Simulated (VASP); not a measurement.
# GaIr (P4mm) in VASP: single point with LDA

Aim: the single point of GaIr with LDA.

Program: VASP 6.6.1. These are calculated values, not measurements. Logs are shortened: lines on timing, memory, paths and dates and some standing lists are left out, and cuts for length are marked.

## 1. The cell of the first run

Symmetry: P4mm, No. 99, tetragonal system. The conventional cell has a = 3.004 Å, b = 3.004 Å, c = 3.004 Å, α = 90.00°, β = 90.00°, γ = 90.00°. Ga (site symmetry 4mm) has 8 Ir at 2.44 to 2.79 Å and 6 Ga at 3.00 Å within 3.2 Å. Within 3.2 Å of Ir (site symmetry 4mm) lie 8 Ga at 2.44 to 2.79 Å and 6 Ir at 3.00 Å.

## 2. Single point, LDA (atom 2 (Ir) moved by (-0.300, +0.000) A along y and z)

INCAR

```
SYSTEM = GaIr
PREC     = Accurate       ! precision mode
ENCUT    = 560            ! plane-wave cutoff, eV
EDIFF    = 1E-6           ! SCF threshold, eV
ISMEAR   = 0              ! smearing method
SIGMA    = 0.15           ! smearing width, eV
LREAL    = .False.        ! projectors in reciprocal space
LASPH    = .True.         ! aspherical terms in the spheres
NELM     = 120            ! most SCF steps
ALGO     = Normal         ! electronic algorithm
ISIF     = 2              ! what is computed and relaxed
LWAVE    = .False.        ! write WAVECAR
LCHARG   = .False.        ! write CHGCAR
GGA      = CA             ! functional
NBANDS   = 22             ! bands
GGA_COMPAT= .False.
```

KPOINTS

```
regular mesh
0
Gamma
  16 16 16
  0 0 0
```

POSCAR

```
GaIr
1.0
    3.0040000000      0.0000000000      0.0000000000
    0.0000000000      3.0040000000      0.0000000000
    0.0000000000      0.0000000000      3.0040000000
Ga Ir
1 1
Direct
    0.0000000000      0.0000000000      0.0000000000
    0.5000000000      0.4001331558      0.5000000000
```

Potentials or basis: VASP PAW LDA potentials, release 64 (Ga_d, Ir_sv_GW).

Run with:

```console
$ cat potpaw_LDA.64/Ga_d/POTCAR potpaw_LDA.64/Ir_sv_GW/POTCAR > POTCAR
$ mpirun -np 1 vasp_std > vasp.out
```

OUTCAR:

```text
SYSTEM = GaIr
   PREC = Accurate
   ENCUT = 560
   EDIFF = 1E-6
   ISMEAR = 0
   LREAL = .False.
   LASPH = .True.
   NELM = 120
   ISIF = 2
   GGA = CA

 ion  position               nearest neighbor table
   1  0.000  0.000  0.000-   2 2.44   2 2.44   2 2.44   2 2.44   2 2.79   2 2.79   2 2.79   2 2.79

   2  0.500  0.400  0.500-   1 2.44   1 2.44   1 2.44   1 2.44   1 2.79   1 2.79   1 2.79   1 2.79

  LATTYP: Found a simple cubic cell.
 ALAT       =     3.0040000000

  Lattice vectors:

 A1 = (   3.0040000000,   0.0000000000,   0.0000000000)
 A2 = (   0.0000000000,   3.0040000000,   0.0000000000)
 A3 = (   0.0000000000,   0.0000000000,   3.0040000000)

Analysis of symmetry for initial positions (statically):
=====================================================================
 Subroutine PRICEL returns:
 Original cell was already a primitive cell.

 Routine SETGRP: Setting up the symmetry group for a
 simple cubic supercell.

 Subroutine GETGRP returns: Found  8 space group operations
 (whereof  8 operations were pure point group operations)
 out of a pool of 48 trial point group operations.

The static configuration has the point symmetry C_4v.

Analysis of symmetry for dynamics (positions and initial velocities):
=====================================================================
 Subroutine PRICEL returns:
 Original cell was already a primitive cell.

 Routine SETGRP: Setting up the symmetry group for a
 simple cubic supercell.

 Subroutine GETGRP returns: Found  8 space group operations
 (whereof  8 operations were pure point group operations)
 out of a pool of 48 trial point group operations.

The dynamic configuration has the point symmetry C_4v.

 Subroutine INISYM returns: Found  8 space group operations
 (whereof  8 operations are pure point group operations),
 and found     1 'primitive' translations

----------------------------------------------------------------------------------------

                                     Primitive cell

  volume of cell :      27.1081

  direct lattice vectors                    reciprocal lattice vectors
     3.004000000  0.000000000  0.000000000     0.332889481  0.000000000  0.000000000
     0.000000000  3.004000000  0.000000000     0.000000000  0.332889481  0.000000000
     0.000000000  0.000000000  3.004000000     0.000000000  0.000000000  0.332889481

  length of vectors
     3.004000000  3.004000000  3.004000000     0.332889481  0.332889481  0.332889481

  position of ions in fractional coordinates (direct lattice)
     0.000000000  0.000000000  0.000000000
     0.500000000  0.400133156  0.500000000

  ion indices of the primitive-cell ions
   primitive index   ion index
                 1           1
                 2           2

----------------------------------------------------------------------------------------

 KPOINTS: regular mesh

Automatic generation of k-mesh.
 Grid dimensions read from file:
 generate k-points for:   16   16   16

 Generating k-lattice:

  Cartesian coordinates                     Fractional coordinates (reciprocal lattice)
     0.020805593  0.000000000  0.000000000     0.062500000  0.000000000  0.000000000
     0.000000000  0.020805593  0.000000000     0.000000000  0.062500000  0.000000000
     0.000000000  0.000000000  0.020805593     0.000000000  0.000000000  0.062500000

  Length of vectors
     0.020805593  0.020805593  0.020805593

  Shift w.r.t. Gamma in fractional coordinates (k-lattice)
     0.000000000  0.000000000  0.000000000

 Subroutine IBZKPT returns following result:
 ===========================================

 Found    405 irreducible k-points:

 Following reciprocal coordinates:
            Coordinates               Weight
  0.000000  0.000000  0.000000      1.000000
  0.062500  0.000000  0.000000      4.000000
  0.000000  0.062500  0.000000      2.000000
  0.125000  0.000000  0.000000      4.000000
  0.000000  0.125000  0.000000      2.000000
  0.187500  0.000000  0.000000      4.000000
[... 16 lines left out ...]
  0.187500  0.062500  0.000000      8.000000
  0.000000  0.187500  0.062500      8.000000
 [... further k-points ...]
   k-points           NKPTS =    405   k-points in BZ     NKDIM =    405   number of bands    NBANDS=     22
   number of dos      NEDOS =    301   number of ions     NIONS =      2
   total plane-waves  NPLWV =  13824
   dimension x,y,z NGX =    24 NGY =   24 NGZ =   24
   dimension x,y,z NGXF=    48 NGYF=   48 NGZF=   48
   ions per type =               1   1
   NGX,Y,Z   is equivalent  to a cutoff of  13.28, 13.28, 13.28 a.u.
   NGXF,Y,Z  is equivalent  to a cutoff of  26.56, 26.56, 26.56 a.u.
 SYSTEM =  GaIr
   PREC   = accura    normal or accurate (medium, high low for compatibility)
   ISTART =      0    job   : 0-new  1-cont  2-samecut
   ICHARG =      2    charge: 1-file 2-atom 10-const
   ISPIN  =      1    spin polarized calculation?
   LNONCOLLINEAR =      F non collinear calculations
   LSORBIT =      F    spin-orbit coupling
   LASPH  =      T    aspherical Exc in radial PAW
   ENCUT  =  560.0 eV  41.16 Ry    6.42 a.u.   5.80  5.80  5.80*2*pi/ulx,y,z
   NELM   =    120;   NELMIN=  2; NELMDL= -5     # of ELM steps
   EDIFF  = 0.1E-05   stopping-criterion for ELM
   LREAL  =      F    real-space projection
   EDIFFG = 0.1E-04   stopping-criterion for IOM
   NSW    =      0    number of steps for IOM
   IBRION =     -1    ionic relax: 0-MD 1-quasi-New 2-CG
   NFREE  =      0    steps in history (QN), initial steepest desc. (CG)
   ISIF   =      2    stress and relaxation
   ISYM   =      2    0-nonsym 1-usesym 2-fastsym
   POTIM  = 0.5000    time-step for ionic-motion
   TEBEG  =    0.0;   TEEND  =   0.0 temperature during run
   PSTRESS=    0.0 pullay stress
   NELECT =      30.0000    total number of electrons
   NUPDOWN=      -1.0000    fix difference up-down
   EMIN   =  10.00;   EMAX   =-10.00  energy-range for DOS
   EFERMI =   0.00;   METHOD = LEGACY
   ISMEAR =     0;   SIGMA  =   0.15  broadening in eV -4-tet -1-fermi 0-gaus
   EFERMI_NEDOS =   21; number of points for ismear=-14 and -15
   IALGO  =     38    algorithm
   IMIX   =      4    mixing-type and parameters
     AMIX     =   0.40;   BMIX     =  1.00
     AMIX_MAG =   1.60;   BMIX_MAG =  1.00
  volume/ion in A,a.u.               =      13.55        91.47
  Fermi-wavevector in a.u.,A,eV,Ry     =   1.693357  3.199982 39.014156  2.867460
  Thomas-Fermi vector in A             =   2.774778
   LORBIT       =      0    0 simple, 1 ext, 2 COOP (PROOUT), +10 PAW based schemes
   GGA     = CA    functional components
   LHFCALC =     F    Hartree Fock is set to
   AEXX    =    0.0000 exact exchange contribution
   IVDW    =     0    specifies the selected vdW correction
   LEPSILON=     F    determine dielectric tensor
   LRPA    =     F    only Hartree local field effects (RPA)
 non-spin polarized calculation
 Gauss-broadening in eV      SIGMA  =   0.15
  energy-cutoff  :      560.00
  volume of cell :       27.11
 maximum number of plane-waves:       840
 NGX is ok and might be reduce to    24

 number of electron      30.0000007 magnetization

 Free energy of the ion-electron system (eV)
  ---------------------------------------------------
  ext. energy  EPLUGINS =         0.00000000
  ---------------------------------------------------
  free energy    TOTEN  =       -15.04996818 eV

  energy without entropy =      -15.04313903  energy(sigma->0) =      -15.04655361

 E-fermi :  11.2194     XC(G=0): -14.0894

 val. band max:       11.2193584294   @ k =   0.1250   0.5000   0.4375
 cond. band min:      11.2257035139   @ k =   0.3750   0.0000   0.0000
 fundamental gap:      0.0063450845
 Fermi energy:        11.2194469792

 k-point     1 :       0.0000    0.0000    0.0000
  band No.  band energies     occupation
      1     -80.9818      2.00000
      2     -38.0767      2.00000
      3     -38.0767      2.00000
      4     -38.0145      2.00000
      5      -4.5082      2.00000
      6      -4.4888      2.00000
[... 14 lines left out ...]
     21      24.1316      0.00000
     22      29.0544      0.00000

 k-point     2 :       0.0625    0.0000    0.0000
  band No.  band energies     occupation
      1     -80.9817      2.00000
      2     -38.0829      2.00000
      3     -38.0762      2.00000
      4     -38.0140      2.00000
      5      -4.5004      2.00000
      6      -4.4847      2.00000
[... 14 lines left out ...]
     21      24.3319      0.00000
     22      29.0989      0.00000

 k-point     3 :       0.0000    0.0625    0.0000
  band No.  band energies     occupation
      1     -80.9817      2.00000
      2     -38.0762      2.00000
      3     -38.0762      2.00000
      4     -38.0205      2.00000
      5      -4.5056      2.00000
      6      -4.4798      2.00000
[... 14 lines left out ...]
     21      23.8657      0.00000
     22      29.1116      0.00000

 k-point     4 :       0.1250    0.0000    0.0000
  band No.  band energies     occupation
      1     -80.9812      2.00000
      2     -38.1001      2.00000
      3     -38.0750      2.00000
      4     -38.0128      2.00000
      5      -4.4893      2.00000
      6      -4.4621      2.00000
[... 14 lines left out ...]
     21      25.2526      0.00000
     22      29.1479      0.00000

 k-point     5 :       0.0000    0.1250    0.0000
  band No.  band energies     occupation
      1     -80.9812      2.00000
      2     -38.0751      2.00000
      3     -38.0751      2.00000
      4     -38.0373      2.00000
      5      -4.4983      2.00000
      6      -4.4544      2.00000
[... 14 lines left out ...]
     21      24.5781      0.00000
     22      29.1924      0.00000

 k-point     6 :       0.1875    0.0000    0.0000
  band No.  band energies     occupation
      1     -80.9803      2.00000
      2     -38.1263      2.00000
      3     -38.0727      2.00000
      4     -38.0105      2.00000
      5      -4.4813      2.00000
      6      -4.4199      2.00000
[... 14 lines left out ...]
     21      26.8072      0.00000
     22      28.8931      0.00000

 k-point     7 :       0.0000    0.1875    0.0000
  band No.  band energies     occupation
      1     -80.9804      2.00000
      2     -38.0729      2.00000
      3     -38.0729      2.00000
      4     -38.0627      2.00000
      5      -4.4874      2.00000
      6      -4.4168      2.00000
[... 324 lines left out ...]
      6      -4.4560      2.00000
[... 14 lines left out ...]
     21      25.0911      0.00000
     22      29.2464      0.00000

 k-point    21 :       0.0000    0.1250    0.0625
  band No.  band energies     occupation
      1     -80.9809      2.00000
      2     -38.0810      2.00000
      3     -38.0743      2.00000
      4     -38.0368      2.00000
      5      -4.4904      2.00000
      6      -4.4507      2.00000
[... 14 lines left out ...]
     21      24.4615      0.00000
     22      29.2794      0.00000

 k-point    22 :       0.0625    0.0000    0.1250
  band No.  band energies     occupation
      1     -80.9808      2.00000
      2     -38.0997      2.00000
      3     -38.0809      2.00000
      4     -38.0120      2.00000
      5      -4.4804      2.00000
      6      -4.4593      2.00000
[... 14 lines left out ...]
     21      25.0928      0.00000
     22      29.1666      0.00000

 k-point    23 :       0.1875    0.0625    0.0000
  band No.  band energies     occupation
      1     -80.9802      2.00000
      2     -38.1257      2.00000
      3     -38.0723      2.00000
      4     -38.0166      2.00000
      5      -4.4752      2.00000
      6      -4.4151      2.00000
[... 14 lines left out ...]
     21      26.6544      0.00000
     22      28.9365      0.00000

 k-point    24 :       0.0000    0.1875    0.0625
  band No.  band energies     occupation
      1     -80.9803      2.00000
      2     -38.0791      2.00000
      3     -38.0725      2.00000
      4     -38.0621      2.00000
      5      -4.4798      2.00000
      6      -4.4131      2.00000
[... 14 lines left out ...]
     21      25.8384      0.00000
     22      28.8689      0.00000

 [... further k-points ...]

------------------------ aborting loop because EDIFF is reached ----------------------------------------

  FORCE on cell =-STRESS in cart. coord.  units (eV):
  Direction    XX          YY          ZZ          XY          YZ          ZX
  --------------------------------------------------------------------------------------
  -------------------------------------------------------------------------------------
  Total        1.6264832      0.4023293      1.6264832      0.0000000      0.0000000      0.0000000
  in kB       96.1303155     23.7789392     96.1303155      0.0000000      0.0000000      0.0000000
  external PRESSURE =      72.0131901 kB  Pullay stress =       0.0000000 kB

 VOLUME and BASIS-vectors are now :
 -----------------------------------------------------------------------------
  energy-cutoff  :      560.00
  volume of cell :       27.11
      direct lattice vectors                 reciprocal lattice vectors
     3.004000000  0.000000000  0.000000000     0.332889481  0.000000000  0.000000000
     0.000000000  3.004000000  0.000000000     0.000000000  0.332889481  0.000000000
     0.000000000  0.000000000  3.004000000     0.000000000  0.000000000  0.332889481

 POSITION                                       TOTAL-FORCE (eV/Angst)
 -----------------------------------------------------------------------------------
      0.00000      0.00000      0.00000         0.000000     -1.907572     -0.000000
      1.50200      1.20200      1.50200         0.000000      1.907572      0.000000
 -----------------------------------------------------------------------------------
    total drift:                                0.000000     -0.000763     -0.000000

  FREE ENERGIE OF THE ION-ELECTRON SYSTEM (eV)
  ---------------------------------------------------
  free  energy   TOTEN  =       -15.0499681829 eV

  energy  without entropy=      -15.0431390341  energy(sigma->0) =      -15.04655361
```

Wall time 95 s (1 thread of Intel Xeon Platinum 8488C (Sapphire Rapids), shared host); peak memory 0.37 GiB.

What came out:

| Item | Value |
| --- | --- |
| Free energy | -15.0500 eV |
| Pressure | 7.2 GPa |
| Largest force | 1.908 eV/Å |
| Band gap on the k mesh | zero (bands 15 and 16 overlap by 0.81 eV) |

Forces in eV/Å, atoms in the order of the input:
```
Ga   0.000 -1.908  0.000
Ir   0.000  1.908  0.000
```

Stress tensor (GPa, compression positive):
```
9.61 0.00 0.00
0.00 2.38 0.00
0.00 0.00 9.61
```

Caveat: the cell differs from its parent crystal (atom 2 (Ir) moved by (-0.300, +0.000) A along y and z); the stress differs along the axes, from 2 to 10 GPa; spin-orbit coupling is left out, which moves the levels of the heavy elements; forces of over 1 eV/Å act on the atoms, so gaps and moduli don't describe the material at rest.
